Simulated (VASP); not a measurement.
Input of a VASP 6.6.1 run:

File POSCAR:

```
ZnBrF
1.0
    3.3688881279      0.0000000000      0.0000000000
   -1.6844440639      2.9175427012      0.0000000000
    0.0000000000      0.0000000000     28.9511683168
Zn F Br
1 1 1
Direct
    0.3333333333      0.6666666667      0.3186099787
    0.6666666667      0.3333333333      0.3544543383
    0.6666666667      0.3333333333      0.2595405335
```

INCAR.step1

```
  PREC = Accurate
  ENCUT = 520
  ISMEAR = 0
  SIGMA = 0.01
  LREAL = False
  LASPH = True
  NELM = 100
  LDIPOL = True
  IDIPOL = 3
  DIPOL = 0.5 0.5 0.311
  NBANDS = 20
  GGA = PE
  ALGO = Normal
  EDIFF = 1E-4
  LWAVE = True
  LCHARG = False
```

INCAR.step2

```
  PREC = Accurate
  ENCUT = 520
  EDIFF = 1E-6
  ISMEAR = 0
  SIGMA = 0.01
  LREAL = False
  LASPH = True
  NELM = 100
  ALGO = Normal
  ISIF = 2
  LWAVE = False
  LCHARG = True
  LDIPOL = True
  IDIPOL = 3
  DIPOL = 0.5 0.5 0.311
  METAGGA = R2SCAN
  LMIXTAU = True
  LELF = True
  LVHAR = True
  LVACPOTAV = True
  NBANDS = 20
  ISTART = 1
```

The input KPOINTS:

```
regular mesh
0
Gamma
  12 12 1
```

Potentials or basis: VASP PAW PBE potentials, release 64 (Zn, F, Br).

Launch:

```console
$ cat potpaw_PBE.64/Zn/POTCAR potpaw_PBE.64/F/POTCAR potpaw_PBE.64/Br/POTCAR > POTCAR
$ cp INCAR.step1 INCAR
$ mpirun -np 1 vasp_std > vasp.out
$ cp INCAR.step2 INCAR
$ mpirun -np 1 vasp_std > vasp.out
```

(1) What does it give for the band gap on the k mesh?

(2) What does it give for the largest force?

Results:

(1) 1.66 eV, direct.

(2) 0.042 eV/Å.

Caveat: the PAW data sets were made with another functional, which shifts forces and pressure a little.

Run time: the r2SCAN single point behind this (3 atoms in its input) took 8.4 min of wall time on one MPI rank of Intel Xeon Platinum 8375C (Ice Lake). The host was shared, so the time is rough.
